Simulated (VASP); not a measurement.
# Si24H5CN in VASP: single point with PBE+D3(BJ)

Aim: the single point of Si24H5CN with PBE+D3(BJ).

Program: VASP 6.6.1. These are calculated values, not measurements. Logs are shortened: lines on timing, memory, paths and dates and some standing lists are left out, and cuts for length are marked.

## (1) The cell of the first run

The cell holds a slab with vacuum, 31 atoms: a = 7.667 Å, b = 7.667 Å, c = 27.390 Å, α = 90.00°, β = 90.00°, γ = 120.00°.

## (2) Single point, PBE+D3(BJ)

Input file INCAR:

```
PREC     = Accurate       # precision mode
ENCUT    = 520            # plane-wave cutoff, eV
EDIFF    = 1E-7           # SCF threshold, eV
ISMEAR   = 0              # smearing method
SIGMA    = 0.05           # smearing width, eV
LREAL    = Auto         
LASPH    = True           # aspherical terms in the spheres
NELM     = 60             # most SCF steps
ALGO     = Normal         # electronic algorithm
ISIF     = 2              # what is computed and relaxed
LWAVE    = False          # write WAVECAR
LCHARG   = False          # write CHGCAR
LDIPOL   = True         
IDIPOL   = 3            
DIPOL    = 0.5 0.5 0.476
GGA      = PE             # functional
IVDW     = 12             # dispersion correction
NBANDS   = 76             # bands
```

Input file KPOINTS:

```
regular mesh
0
Gamma
  3 3 1
```

Input file POSCAR:

```
Si24H5CN
1.0
    7.6671877233      0.0000000000      0.0000000000
   -3.8335938617      6.6399793440      0.0000000000
    0.0000000000      0.0000000000     27.3902616316
Si C N H
24 1 1 5
Direct
    0.6666666667      0.3333333333      0.2920746106
    0.6666666667      0.8333333333      0.2920746106
    0.1666666667      0.3333333333      0.2920746106
    0.1666666667      0.8333333333      0.2920746106
    0.5000000000      0.5000000000      0.3206442198
    0.5000000000      0.0000000000      0.3206442198
    0.0000000000      0.5000000000      0.3206442198
    0.0000000000      0.0000000000      0.3206442198
    0.0000000000      0.5000000000      0.4063530473
    0.0000000000      0.0000000000      0.4063530473
    0.5000000000      0.5000000000      0.4063530473
    0.5000000000      0.0000000000      0.4063530473
    0.8326581103      0.6666946776      0.4351469787
    0.8340223086      0.1664461243      0.4336276757
    0.3339146284      0.6664941951      0.4336671139
    0.3324561049      0.1668299918      0.4346674374
    0.3439285334      0.6672946362      0.5207954903
    0.3245028257      0.1899975301      0.5223853183
    0.8267614070      0.6912453194      0.5233078731
    0.8447715956      0.1675672044      0.5207020333
    0.1731167422      0.8444198717      0.5304602380
    0.1626028094      0.3492547622      0.5579745241
    0.6621922174      0.8494015713      0.5577899639
    0.6721223358      0.3443869605      0.5286049832
    0.5335851976      0.2008743602      0.6470101376
    0.5893193037      0.2765487279      0.6966531997
    0.5874624623      0.0954091705      0.6387993805
    0.6097395240      0.3281352505      0.6210494267
    0.3708328381      0.1253492371      0.6382747116
    0.5430134328      0.1605794686      0.7208370680
    0.5225934625      0.3576565656      0.7066737896
```

Potentials or basis: VASP PAW PBE potentials, release 64 (Si, C, N, H).

Launch:

```
$ cat potpaw_PBE.64/Si/POTCAR potpaw_PBE.64/C/POTCAR potpaw_PBE.64/N/POTCAR potpaw_PBE.64/H/POTCAR > POTCAR
$ mpirun -np 1 vasp_std > vasp.out
```

OUTCAR:

```text
PREC = Accurate
   ENCUT = 520
   EDIFF = 1E-7
   ISMEAR = 0
   LREAL = Auto
   LASPH = True
   NELM = 60
   ISIF = 2
   GGA = PE
   IVDW = 12
 IVDW          = 12

 ion  position               nearest neighbor table
   1  0.667  0.333  0.292-   7 2.35   6 2.35   5 2.35
   2  0.667  0.833  0.292-   8 2.35   5 2.35   6 2.35
   3  0.167  0.333  0.292-   5 2.35   8 2.35   7 2.35
   4  0.167  0.833  0.292-   6 2.35   7 2.35   8 2.35
   5  0.500  0.500  0.321-  11 2.35   3 2.35   2 2.35   1 2.35
   6  0.500  0.000  0.321-  12 2.35   4 2.35   1 2.35   2 2.35
   7  0.000  0.500  0.321-   9 2.35   1 2.35   4 2.35   3 2.35
   8  0.000  0.000  0.321-  10 2.35   2 2.35   3 2.35   4 2.35
   9  0.000  0.500  0.406-  14 2.34  15 2.34   7 2.35  13 2.35
  10  0.000  0.000  0.406-  14 2.33  16 2.34   8 2.35  13 2.35
[... 8 lines left out ...]
  19  0.827  0.691  0.523-  24 2.31  21 2.31  23 2.34  13 2.42
  20  0.845  0.168  0.521-  24 2.33  22 2.35  23 2.35  14 2.39
  21  0.173  0.844  0.530-  18 2.31  19 2.31  17 2.33
  22  0.163  0.349  0.558-  18 2.34  17 2.35  20 2.35
  23  0.662  0.849  0.558-  19 2.34  17 2.35  20 2.35
  24  0.672  0.344  0.529-  19 2.31  18 2.32  20 2.33
  25  0.534  0.201  0.647-  27 1.10  29 1.11  28 1.11  26 1.46
  26  0.589  0.277  0.697-  30 1.02  31 1.02  25 1.46
  27  0.587  0.095  0.639-  25 1.10
  28  0.610  0.328  0.621-  25 1.11
  29  0.371  0.125  0.638-  25 1.11
  30  0.543  0.161  0.721-  26 1.02
  31  0.523  0.358  0.707-  26 1.02

  LATTYP: Found a hexagonal cell.
 ALAT       =     7.6671877233
 C/A-ratio  =     3.5724000272

  Lattice vectors:

 A1 = (   7.6671877233,   0.0000000000,   0.0000000000)
 A2 = (  -3.8335938617,   6.6399793440,   0.0000000000)
 A3 = (   0.0000000000,   0.0000000000,  27.3902616316)

Analysis of symmetry for initial positions (statically):
=====================================================================
 Subroutine PRICEL returns:
 Original cell was already a primitive cell.

 Routine SETGRP: Setting up the symmetry group for a
 hexagonal supercell.

 Subroutine GETGRP returns: Found  1 space group operations
 (whereof  1 operations were pure point group operations)
 out of a pool of 24 trial point group operations.

The static configuration has the point symmetry C_1 .

Analysis of symmetry for dynamics (positions and initial velocities):
=====================================================================
 Subroutine PRICEL returns:
 Original cell was already a primitive cell.

 Routine SETGRP: Setting up the symmetry group for a
 hexagonal supercell.

 Subroutine GETGRP returns: Found  1 space group operations
 (whereof  1 operations were pure point group operations)
[... 156 lines left out ...]
   EFERMI_NEDOS =   21; number of points for ismear=-14 and -15
   IALGO  =     38    algorithm
   IMIX   =      4    mixing-type and parameters
     AMIX     =   0.40;   BMIX     =  1.00
     AMIX_MAG =   1.60;   BMIX_MAG =  1.00
  volume/ion in A,a.u.               =      44.98       303.55
  Fermi-wavevector in a.u.,A,eV,Ry     =   0.702111  1.326798  6.707135  0.492960
  Thomas-Fermi vector in A             =   1.786722
   LORBIT       =      0    0 simple, 1 ext, 2 COOP (PROOUT), +10 PAW based schemes
   GGA     = PE    functional components
   LHFCALC =     F    Hartree Fock is set to
   AEXX    =    0.0000 exact exchange contribution
   IVDW    =    12    specifies the selected vdW correction
   LEPSILON=     F    determine dielectric tensor
   LRPA    =     F    only Hartree local field effects (RPA)
 non-spin polarized calculation
 Gauss-broadening in eV      SIGMA  =   0.05
  energy-cutoff  :      520.00
  volume of cell :     1394.44
 maximum number of plane-waves:     37607
 NGX is ok and might be reduce to    60

 dipolmoment           0.000000      0.000000      0.135671 electrons x Angstroem

 number of electron     110.0000005 magnetization

 dipolmoment           0.000000      0.000000     -0.112633 electrons x Angstroem

 Free energy of the ion-electron system (eV)
  ---------------------------------------------------
  ext. energy  EPLUGINS =         0.00000000
  ---------------------------------------------------
  free energy    TOTEN  =      -156.17024273 eV

  energy without entropy =     -156.15772398  energy(sigma->0) =     -156.16398336

 E-fermi :  -0.8373     XC(G=0):  -4.1653

 val. band max:       -0.8797746236   @ k =   0.0000   0.0000   0.0000
 cond. band min:      -0.8267446749   @ k =  -0.3333   0.3333   0.0000
 fundamental gap:      0.0530299487
 Fermi energy:        -0.8373459519

 k-point     1 :       0.0000    0.0000    0.0000
  band No.  band energies     occupation
      1     -18.3377      2.00000
      2     -12.8249      2.00000
      3     -12.6437      2.00000
      4     -11.7844      2.00000
      5     -10.8244      2.00000
      6     -10.4199      2.00000
[... 339 lines left out ...]
     66       2.3889      0.00000
     67       2.3992      0.00000
 [bands above 67 left out]

------------------------ aborting loop because EDIFF is reached ----------------------------------------

 vacuum level on the upper side and lower side of the slab       (xc-potential included)        -0.221         0.177

 Edisp (eV)   -6.89716

 E8    (eV) :    -2.9084

  FORCE on cell =-STRESS in cart. coord.  units (eV):
  Direction    XX          YY          ZZ          XY          YZ          ZX
  --------------------------------------------------------------------------------------
  -------------------------------------------------------------------------------------
  Total      -2.59950    -2.39581    -0.23620     0.20988    -0.17075     0.13436
  in kB      -2.98677    -2.75274    -0.27138     0.24115    -0.19619     0.15437
  external pressure =       -2.00 kB  Pullay stress =        0.00 kB

 VOLUME and BASIS-vectors are now :
 -----------------------------------------------------------------------------
  energy-cutoff  :      520.00
  volume of cell :     1394.44
      direct lattice vectors                 reciprocal lattice vectors
     7.667187723  0.000000000  0.000000000     0.130425918  0.075301439  0.000000000
    -3.833593862  6.639979344  0.000000000     0.000000000  0.150602878  0.000000000
     0.000000000  0.000000000 27.390261632     0.000000000  0.000000000  0.036509326

 POSITION                                       TOTAL-FORCE (eV/Angst)
 -----------------------------------------------------------------------------------
      3.83359      2.21333      8.00000        -0.069954      0.044624      0.602936
      1.91680      5.53332      8.00000         0.043796     -0.031319      0.571940
      0.00000      2.21333      8.00000         0.053255     -0.024082      0.569094
     -1.91680      5.53332      8.00000        -0.063495      0.040189      0.593452
      1.91680      3.31999      8.78253        -0.021575      0.013365     -0.701147
      3.83359      0.00000      8.78253         0.009062     -0.005228     -0.883263
[... 23 lines left out ...]
      3.54779      1.06624     19.74392         0.013483      0.017466      0.003167
      2.63571      2.37483     19.35598         0.044210     -0.009328     -0.016774
 -----------------------------------------------------------------------------------
    total drift:                                0.012860      0.004468      0.008473

  FREE ENERGIE OF THE ION-ELECTRON SYSTEM (eV)
  ---------------------------------------------------
  free  energy   TOTEN  =      -163.0674024113 eV

  energy  without entropy=     -163.0548836633  energy(sigma->0) =     -163.06114304

 vacuum level on the upper side and lower side of the slab         3.501         3.905
```

It took 72 min on 1 thread of Intel Xeon 8259CL, shared host; peak memory 1.6 GiB.

Results:

```yaml
Free_energy: -163.0674 eV
Largest_force: 0.883 eV/Å
Band_gap_on_the_k_mesh: zero (bands 55 and 56 overlap by 0.16 eV)
Dispersion_energy_per_atom: -0.222 eV
```

Forces in eV/Å, atoms in the order of the input:
```
Si  -0.070  0.045  0.603
Si   0.044 -0.031  0.572
Si   0.053 -0.024  0.569
Si  -0.063  0.040  0.593
Si  -0.022  0.013 -0.701
Si   0.009 -0.005 -0.883
Si   0.013 -0.003 -0.876
Si  -0.024  0.003 -0.661
Si   0.001  0.016  0.315
Si   0.012 -0.062  0.079
Si   0.035 -0.003  0.091
Si   0.013  0.015  0.311
Si   0.002  0.001 -0.004
Si  -0.001  0.000  0.002
Si  -0.001  0.000  0.003
Si   0.002  0.000  0.001
Si  -0.001  0.001 -0.002
Si   0.004 -0.002 -0.001
Si   0.002 -0.003 -0.003
Si  -0.001  0.000 -0.001
Si  -0.003 -0.001 -0.004
Si   0.002  0.000 -0.004
Si   0.000  0.000 -0.006
Si   0.000  0.000 -0.002
C    0.008  0.004  0.005
N   -0.067 -0.020  0.040
H    0.003 -0.004  0.001
H   -0.002  0.017 -0.019
H   -0.007 -0.005 -0.005
H    0.013  0.017  0.003
H    0.044 -0.009 -0.017
```

The gap in the log of VASP goes by the Fermi energy; the results here count the filled bands.